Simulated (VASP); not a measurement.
A run of VASP 6.6.1:

INCAR

```
SYSTEM = PaS
PREC = Accurate
ENCUT = 520
EDIFF = 1E-7
ISMEAR = 0
SIGMA = 0.05
LREAL = .FALSE.
LASPH = .TRUE.
NELM = 150
ALGO = Normal
ISIF = 2
LWAVE = .FALSE.
LCHARG = .FALSE.
ISPIN = 2
MAGMOM = 0.05 0
LORBIT = 11
LMAXMIX = 6
GGA = PS
NBANDS = 20
```

KPOINTS

```
Automatic mesh
0
G
  10 10 10
  0 0 0
```

Contents of POSCAR:

```
PaS
1.0
    3.3515915484      0.0000000000      0.0000000000
    0.0000000000      3.3515915484      0.0000000000
    0.0000000000      0.0000000000      3.3515915484
Pa S
1 1
Direct
    0.0000000000      0.0000000000      0.0000000000
    0.5000000000      0.5000000000      0.5000000000
```

Potentials or basis: VASP PAW PBE potentials, release 64 (Pa, S).

The run is started by

```console
$ cat potpaw_PBE.64/Pa/POTCAR potpaw_PBE.64/S/POTCAR > POTCAR
$ mpirun -np 1 vasp_std > vasp.out
```

Hardware: 1 thread of Intel(R) Xeon(R) 6975P-C (Granite Rapids), on a shared host.

**Question.** Estimate the wall time of this run.

**Answer.** Wall time 37 s on 1 thread of Intel(R) Xeon(R) 6975P-C (Granite Rapids), with other jobs on the host, peak memory 0.23 GiB. Counts: scf iterations 14, k points 56.
